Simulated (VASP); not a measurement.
# PtSe in VASP: a series of runs

The runs below take PtSe through single point, with PBE.

Program: VASP 6.6.1. These are calculated values, not measurements. Logs are shortened: lines on timing, memory, paths and dates and some standing lists are left out, and cuts for length are marked.

## (1) The cell of the first run

It takes space group P-6m2 (No. 187, hexagonal). Conventional cell: a = 3.702 Å, b = 3.702 Å, c = 3.613 Å, α = 90.00°, β = 90.00°, γ = 120.00°. Within 3.7 Å of Pt (site symmetry -6m2) lie 6 Se at 2.80 Å and 2 Pt at 3.61 Å. Se (site symmetry -6m2) has 6 Pt at 2.80 Å and 2 Se at 3.61 Å within 3.7 Å.

## (2) Single point, PBE

File INCAR:

```
ALGO     = Normal         # electronic algorithm
EDIFF    = 1E-6           # SCF threshold, eV
ENCUT    = 520            # plane-wave cutoff, eV
GGA      = PE             # functional
ISIF     = 2              # what is computed and relaxed
ISMEAR   = -1             # smearing method
LASPH    = T              # aspherical terms in the spheres
LCHARG   = F              # write CHGCAR
LREAL    = F              # projectors in reciprocal space
LWAVE    = F              # write WAVECAR
NBANDS   = 15             # bands
NELM     = 100            # most SCF steps
PREC     = Accurate       # precision mode
SIGMA    = 0.05           # smearing width, eV
```

File KPOINTS:

```
k-points
0
Gamma
  8 8 7
```

File POSCAR:

```
PtSe
1.0
    3.7018703300      0.0000000000      0.0000000000
   -1.8509351600      3.2059137500      0.0000000000
    0.0000000000      0.0000000000      3.6128420300
Pt Se
1 1
Direct
    0.0000000000      0.0000000000      0.0000000000
    0.6666666667      0.3333333333      0.5000000000
```

Potentials or basis: VASP PAW PBE potentials, release 64 (Pt, Se).

Command:

```sh
cat potpaw_PBE.64/Pt/POTCAR potpaw_PBE.64/Se/POTCAR > POTCAR
mpirun -np 1 vasp_std > vasp.out
```

OUTCAR:

```text
EDIFF = 1E-6
   ENCUT = 520
   GGA = PE
   ISIF = 2
   ISMEAR = -1
   LASPH = T
   LREAL = F
   NELM = 100
   PREC = Accurate

 ion  position               nearest neighbor table
   1  0.000  0.000  0.000-   2 2.80   2 2.80   2 2.80   2 2.80   2 2.80   2 2.80
   2  0.667  0.333  0.500-   1 2.80   1 2.80   1 2.80   1 2.80   1 2.80   1 2.80

  LATTYP: Found a hexagonal cell.
 ALAT       =     3.7018703300
 C/A-ratio  =     0.9759504542

  Lattice vectors:

 A1 = (   3.7018703300,   0.0000000000,   0.0000000000)
 A2 = (  -1.8509351600,   3.2059137500,   0.0000000000)
 A3 = (   0.0000000000,   0.0000000000,   3.6128420300)

Analysis of symmetry for initial positions (statically):
=====================================================================
 Subroutine PRICEL returns:
 Original cell was already a primitive cell.

 Routine SETGRP: Setting up the symmetry group for a
 hexagonal supercell.

 Subroutine GETGRP returns: Found 12 space group operations
 (whereof 12 operations were pure point group operations)
 out of a pool of 24 trial point group operations.

The static configuration has the point symmetry D_3h.

Analysis of symmetry for dynamics (positions and initial velocities):
=====================================================================
 Subroutine PRICEL returns:
 Original cell was already a primitive cell.

 Routine SETGRP: Setting up the symmetry group for a
 hexagonal supercell.

 Subroutine GETGRP returns: Found 12 space group operations
 (whereof 12 operations were pure point group operations)
 out of a pool of 24 trial point group operations.

The dynamic configuration has the point symmetry D_3h.

 Subroutine INISYM returns: Found 12 space group operations
 (whereof 12 operations are pure point group operations),
 and found     1 'primitive' translations

----------------------------------------------------------------------------------------

                                     Primitive cell

  volume of cell :      42.8768

  direct lattice vectors                    reciprocal lattice vectors
     3.701870330  0.000000000  0.000000000     0.270133719  0.155961775  0.000000000
    -1.850935160  3.205913750  0.000000000     0.000000000  0.311923551  0.000000000
     0.000000000  0.000000000  3.612842030     0.000000000  0.000000000  0.276790403

  length of vectors
     3.701870330  3.701870330  3.612842030     0.311923551  0.311923551  0.276790403

  position of ions in fractional coordinates (direct lattice)
     0.000000000  0.000000000  0.000000000
     0.666666667  0.333333333  0.500000000

  ion indices of the primitive-cell ions
   primitive index   ion index
                 1           1
                 2           2

----------------------------------------------------------------------------------------

 KPOINTS: k-points

Automatic generation of k-mesh.
 Grid dimensions read from file:
 generate k-points for:    8    8    7

 Generating k-lattice:

  Cartesian coordinates                     Fractional coordinates (reciprocal lattice)
     0.033766715  0.019495222  0.000000000     0.125000000  0.000000000  0.000000000
     0.000000000  0.038990444  0.000000000     0.000000000  0.125000000  0.000000000
     0.000000000  0.000000000  0.039541486     0.000000000  0.000000000  0.142857143

  Length of vectors
     0.038990444  0.038990444  0.039541486

  Shift w.r.t. Gamma in fractional coordinates (k-lattice)
     0.000000000  0.000000000  0.000000000

 Subroutine IBZKPT returns following result:
 ===========================================

 Found     40 irreducible k-points:

 Following reciprocal coordinates:
            Coordinates               Weight
  0.000000  0.000000  0.000000      1.000000
  0.125000  0.000000  0.000000      6.000000
  0.250000  0.000000  0.000000      6.000000
  0.375000  0.000000  0.000000      6.000000
  0.500000  0.000000  0.000000      3.000000
  0.125000  0.125000  0.000000      6.000000
[... 16 lines left out ...]
  0.250000  0.000000  0.285714     12.000000
  0.375000  0.000000  0.285714     12.000000
 [... further k-points ...]
   k-points           NKPTS =     40   k-points in BZ     NKDIM =     40   number of bands    NBANDS=     15
   number of dos      NEDOS =    301   number of ions     NIONS =      2
   total plane-waves  NPLWV =  21952
   dimension x,y,z NGX =    28 NGY =   28 NGZ =   28
   dimension x,y,z NGXF=    56 NGYF=   56 NGZF=   56
   ions per type =               1   1
   NGX,Y,Z   is equivalent  to a cutoff of  12.57, 12.57, 12.88 a.u.
   NGXF,Y,Z  is equivalent  to a cutoff of  25.15, 25.15, 25.77 a.u.
 SYSTEM =  unknown system
   PREC   = accura    normal or accurate (medium, high low for compatibility)
   ISTART =      0    job   : 0-new  1-cont  2-samecut
   ICHARG =      2    charge: 1-file 2-atom 10-const
   ISPIN  =      1    spin polarized calculation?
   LNONCOLLINEAR =      F non collinear calculations
   LSORBIT =      F    spin-orbit coupling
   LASPH  =      T    aspherical Exc in radial PAW
   ENCUT  =  520.0 eV  38.22 Ry    6.18 a.u.   6.88  6.88  6.72*2*pi/ulx,y,z
   NELM   =    100;   NELMIN=  2; NELMDL= -5     # of ELM steps
   EDIFF  = 0.1E-05   stopping-criterion for ELM
   LREAL  =      F    real-space projection
   EDIFFG = 0.1E-04   stopping-criterion for IOM
   NSW    =      0    number of steps for IOM
   IBRION =     -1    ionic relax: 0-MD 1-quasi-New 2-CG
   NFREE  =      0    steps in history (QN), initial steepest desc. (CG)
   ISIF   =      2    stress and relaxation
   ISYM   =      2    0-nonsym 1-usesym 2-fastsym
   POTIM  = 0.5000    time-step for ionic-motion
   TEBEG  =    0.0;   TEEND  =   0.0 temperature during run
   PSTRESS=    0.0 pullay stress
   NELECT =      16.0000    total number of electrons
   NUPDOWN=      -1.0000    fix difference up-down
   EMIN   =  10.00;   EMAX   =-10.00  energy-range for DOS
   EFERMI =   0.00;   METHOD = LEGACY
   ISMEAR =    -1;   SIGMA  =   0.05  broadening in eV -4-tet -1-fermi 0-gaus
   EFERMI_NEDOS =   21; number of points for ismear=-14 and -15
   IALGO  =     38    algorithm
   IMIX   =      4    mixing-type and parameters
     AMIX     =   0.40;   BMIX     =  1.00
     AMIX_MAG =   1.60;   BMIX_MAG =  1.00
  volume/ion in A,a.u.               =      21.44       144.67
  Fermi-wavevector in a.u.,A,eV,Ry     =   1.178621  2.227271 18.900497  1.389147
  Thomas-Fermi vector in A             =   2.314947
   LORBIT       =      0    0 simple, 1 ext, 2 COOP (PROOUT), +10 PAW based schemes
   GGA     = PE    functional components
   LHFCALC =     F    Hartree Fock is set to
   AEXX    =    0.0000 exact exchange contribution
   IVDW    =     0    specifies the selected vdW correction
   LEPSILON=     F    determine dielectric tensor
   LRPA    =     F    only Hartree local field effects (RPA)
 non-spin polarized calculation
  energy-cutoff  :      520.00
  volume of cell :       42.88
 maximum number of plane-waves:      1168
 NGX is ok and might be reduce to    28
   NGX = 13   NGY = 13   NGZ = 13

 number of electron      16.0000001 magnetization

 Free energy of the ion-electron system (eV)
  ---------------------------------------------------
  ext. energy  EPLUGINS =         0.00000000
  ---------------------------------------------------
  free energy    TOTEN  =        -8.98875380 eV

  energy without entropy =       -8.97846868  energy(sigma->0) =       -8.98361124

 E-fermi :   5.7203     XC(G=0): -10.7496

 val. band max:        5.7135552682   @ k =   0.1250   0.0000   0.4286
 cond. band min:       5.7534789265   @ k =   0.2500   0.0000   0.0000
 fundamental gap:      0.0399236582
 Fermi energy:         5.7202506819

 k-point     1 :       0.0000    0.0000    0.0000
  band No.  band energies     occupation
      1      -8.7322      2.00000
      2       2.1634      2.00000
      3       2.1634      2.00000
      4       2.3457      2.00000
      5       3.7064      2.00000
      6       3.7277      2.00000
      7       3.7277      2.00000
      8       5.6389      1.67137
      9       6.3389      0.00001
     10       6.3389      0.00001
     11      13.1158      0.00000
     12      13.4862      0.00000
     13      13.4862      0.00000
     14      18.4660      0.00000
     15      18.8685      0.00000

 k-point     2 :       0.1250    0.0000    0.0000
  band No.  band energies     occupation
      1      -8.6069      2.00000
      2       1.6628      2.00000
      3       2.2672      2.00000
      4       2.4930      2.00000
      5       2.8841      2.00000
      6       3.7022      2.00000
      7       4.7148      2.00000
      8       4.9257      2.00000
      9       6.0707      0.00181
     10       7.2356      0.00000
     11      12.6158      0.00000
     12      13.9054      0.00000
     13      14.0636      0.00000
     14      17.1930      0.00000
     15      19.3618      0.00000

 k-point     3 :       0.2500    0.0000    0.0000
  band No.  band energies     occupation
      1      -8.2769      2.00000
      2       0.6424      2.00000
      3       2.2728      2.00000
      4       2.5504      2.00000
      5       2.6867      2.00000
      6       3.6415      2.00000
      7       4.3809      2.00000
      8       5.4790      1.98407
      9       5.7535      0.67943
     10       8.0439      0.00000
     11      12.4051      0.00000
     12      14.1260      0.00000
     13      15.5140      0.00000
     14      15.6221      0.00000
     15      20.1630      0.00000
[... 343 lines left out ...]
 k-point    23 :       0.2500    0.0000    0.2857
  band No.  band energies     occupation
      1      -7.8954      2.00000
      2       0.2892      2.00000
      3       1.4151      2.00000
      4       2.1029      2.00000
      5       3.0782      2.00000
      6       3.6011      2.00000
      7       4.1009      2.00000
      8       5.2568      1.99981
      9       6.3951      0.00000
     10       9.6032      0.00000
     11      11.8301      0.00000
     12      14.5943      0.00000
     13      14.8003      0.00000
     14      15.6454      0.00000
     15      18.5455      0.00000

 k-point    24 :       0.3750    0.0000    0.2857
  band No.  band energies     occupation
      1      -7.6167      2.00000
      2       0.0944      2.00000
      3       1.1747      2.00000
      4       1.9004      2.00000
      5       3.2418      2.00000
      6       3.9700      2.00000
      7       4.1389      2.00000
      8       5.1413      1.99998
      9       6.2627      0.00004
     10       8.6120      0.00000
     11      11.3337      0.00000
     12      14.2817      0.00000
     13      14.4202      0.00000
     14      16.9183      0.00000
     15      18.9557      0.00000

 [... further k-points ...]
[... 5 lines left out ...]
  --------------------------------------------------------------------------------------
  -------------------------------------------------------------------------------------
  Total       -2.6501718     -2.6501718     -3.9628011     -0.0000000     -0.0000000      0.0000000
  in kB      -99.0290489    -99.0290490   -148.0781053     -0.0000002     -0.0000000      0.0000000
  external PRESSURE =    -115.3787344 kB  Pullay stress =       0.0000000 kB

 VOLUME and BASIS-vectors are now :
 -----------------------------------------------------------------------------
  energy-cutoff  :      520.00
  volume of cell :       42.88
      direct lattice vectors                 reciprocal lattice vectors
     3.701870330  0.000000000  0.000000000     0.270133719  0.155961775  0.000000000
    -1.850935160  3.205913750  0.000000000     0.000000000  0.311923551  0.000000000
     0.000000000  0.000000000  3.612842030     0.000000000  0.000000000  0.276790403

 POSITION                                       TOTAL-FORCE (eV/Angst)
 -----------------------------------------------------------------------------------
      0.00000      0.00000      0.00000         0.000000      0.000000      0.000000
      1.85094      1.06864      1.80642        -0.000000      0.000000      0.000000
 -----------------------------------------------------------------------------------
    total drift:                               -0.000000      0.000000      0.000000

  FREE ENERGIE OF THE ION-ELECTRON SYSTEM (eV)
  ---------------------------------------------------
  free  energy   TOTEN  =        -8.9887538011 eV

  energy  without entropy=       -8.9784686756  energy(sigma->0) =       -8.98361124
```

Wall time 13 s (1 thread of Intel Xeon 6975P-C, shared host); peak memory 0.17 GiB.

What came out:

```
Free energy            : -8.9888 eV
Pressure               : -11.5 GPa
Band gap on the k mesh : zero (band 8 reaches 6.41 eV, above the bottom of band 9 at 5.56 eV)
```

Caveat: spin-orbit coupling is left out, which moves the levels of the heavy elements.

## (3) Single point, PBE (atoms moved at random)

File INCAR:

```
SYSTEM = PtSe
ALGO     = Normal         ! electronic algorithm
EDIFF    = 1E-6           ! SCF threshold, eV
ENCUT    = 520            ! plane-wave cutoff, eV
GGA      = PE             ! functional
ISIF     = 2              ! what is computed and relaxed
ISMEAR   = -1             ! smearing method
LASPH    = .True.         ! aspherical terms in the spheres
LCHARG   = .False.        ! write CHGCAR
LREAL    = .False.        ! projectors in reciprocal space
LWAVE    = .False.        ! write WAVECAR
NBANDS   = 15             ! bands
NELM     = 60             ! most SCF steps
PREC     = Accurate       ! precision mode
SIGMA    = 0.05           ! smearing width, eV
```

File KPOINTS:

```
k-points
0
Gamma
  8 8 7
  0 0 0
```

File POSCAR:

```
PtSe
1.0
    3.7018703300      0.0000000000      0.0000000000
   -1.8509351600      3.2059137500      0.0000000000
    0.0000000000      0.0000000000      3.6128420300
Pt Se
1 1
Direct
    0.0090910000      0.0035250000     -0.0146420000
    0.6502770000      0.3291210000      0.5058320000
```

Potentials or basis: VASP PAW PBE potentials, release 64 (Pt, Se).

Command:

```sh
cat potpaw_PBE.64/Pt/POTCAR potpaw_PBE.64/Se/POTCAR > POTCAR
mpirun -np 1 vasp_std > vasp.out
```

Run time: 2.9 min. Hardware: 1 thread of Intel Xeon 8259CL, shared host; peak memory 0.28 GiB.

The run converged. Its results:

```yaml
Free_energy: -9.0046 eV
Pressure: -11.3 GPa
Largest_force: 0.262 eV/Å
Band_gap_on_the_k_mesh: zero (band 8 reaches 6.35 eV, above the bottom of band 9 at 5.53 eV)
```

Forces in eV/Å, atoms in the order of the input:
```
Pt   0.198  0.080 -0.152
Se  -0.198 -0.080  0.152
```

Stress tensor (GPa, compression positive):
```
 -9.90  -1.05  -0.29
 -1.05  -9.38  -0.13
 -0.29  -0.13 -14.51
```

Levels at points of the mesh, in eV from the Fermi level:
```csv
k point,band 4,band 5,band 6,band 7,band 8,band 9,band 10,band 11,band 12,band 13
"(0.00, 0.00, 0.00)",-3.44,-2.22,-1.94,-1.82,-0.12,0.51,0.78,7.30,7.60,8.05
"(0.50, 0.00, 0.00)",-3.07,-2.59,-2.04,-1.33,-1.19,1.42,2.83,5.98,8.29,9.17
"(0.00, 0.50, 0.00)",-3.23,-2.62,-2.11,-1.26,-1.07,1.14,2.67,6.02,8.48,9.18
"(0.50, 0.50, 0.00)",-3.22,-2.69,-2.15,-1.23,-1.06,1.05,2.62,6.04,8.55,9.22
```

Caveat: the cell differs from its parent crystal (atoms moved at random); spin-orbit coupling is left out, which moves the levels of the heavy elements.

## (4) Single point, PBE

File INCAR:

```
SYSTEM = PtSe
  PREC = Accurate
  ENCUT = 500
  EDIFF = 1E-6
  ISMEAR = -1
  SIGMA = 0.03
  LREAL = .FALSE.
  LASPH = .TRUE.
  NELM = 120
  ALGO = Normal
  ISIF = 2
  LWAVE = .FALSE.
  LCHARG = .FALSE.
  GGA = PE
  NBANDS = 15
  GGA_COMPAT = .FALSE.
```

File KPOINTS:

```
regular mesh
0
G
  5 5 4
  0 0 0
```

File POSCAR:

```
PtSe
1.0
    3.7018703300      0.0000000000      0.0000000000
   -1.8509351600      3.2059137500      0.0000000000
    0.0000000000      0.0000000000      3.6128420300
Pt Se
1 1
Direct
    0.0000000000      0.0000000000      0.0000000000
    0.6666666667      0.3333333333      0.5000000000
```

Command:

```sh
cat potpaw_PBE.64/Pt/POTCAR potpaw_PBE.64/Se/POTCAR > POTCAR
mpirun -np 1 vasp_std > vasp.out
```

Run time: 8.1 s. Hardware: 1 thread of Intel Xeon Platinum 8375C at 2.90GHz (Ice Lake), shared host; peak memory 0.15 GiB.

Results (log left out):

```
Free energy            : -8.9904 eV
Pressure               : -11.4 GPa
Band gap on the k mesh : zero (band 8 reaches 6.42 eV, above the bottom of band 9 at 5.72 eV)
```

Stress tensor (GPa, compression positive):
```
-10.20   0.00   0.00
  0.00 -10.20   0.00
  0.00   0.00 -13.92
```

Levels at points of the mesh, in eV from the Fermi level:
```csv
k point,band 5,band 6,band 7,band 8,band 9,band 10,band 11,band 12
"(0.00, 0.00, 0.00)",-2.01,-1.99,-1.99,-0.08,0.61,0.61,7.39,7.76
"(0.00, 0.00, 0.50)",-2.49,-2.49,-1.52,0.49,0.49,4.88,5.50,10.69
```

Caveat: the k points lie up to 0.43 Å⁻¹ apart; spin-orbit coupling is left out, which moves the levels of the heavy elements.
